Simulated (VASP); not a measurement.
P:

```
P
1.0
    -1.52759    1.52759    1.52759
     1.52759   -1.52759    1.52759
     1.52759    1.52759   -1.52759
P
1
Direct
  0.00000 0.00000 0.00000
```

This isn't the form of P at room conditions, which is orthorhombic.

Base run:

```yaml
Program: VASP 6.6.1
Functional: r2SCAN
Potentials_or_basis: VASP PAW PBE potentials, release 64 (P)
Cutoff: 550 eV
k_mesh: 16 × 16 × 16
Occupations: fermi-dirac, width 0.03 eV
Spin: no spin polarisation
```

Its results: band gap on the k mesh zero (an odd number of electrons rules out a gap without spin polarisation); pressure 0.3 GPa.

The run is repeated on the same cell with these changes: functional from r2SCAN to PBE; cutoff from 550 eV to 500 eV. What comes out?

Band gap on the k mesh zero (an odd number of electrons rules out a gap without spin polarisation); pressure -0.2 GPa.

Caveats: an odd number of electrons without spin polarisation forces a metal; a magnetic or distorted state may lie lower; the PAW data sets were made with another functional, which shifts forces and pressure a little (at least some runs).

Wall times: PBE single point, 8.7 s; r2SCAN single point, 32 s. They ran on one MPI rank of Intel Xeon 8481C. Launch command: `mpirun -np 1 vasp_std > vasp.out`. The times give a sense of scale, and aren't a controlled comparison. The hosts were shared with other jobs, which can slow a run.
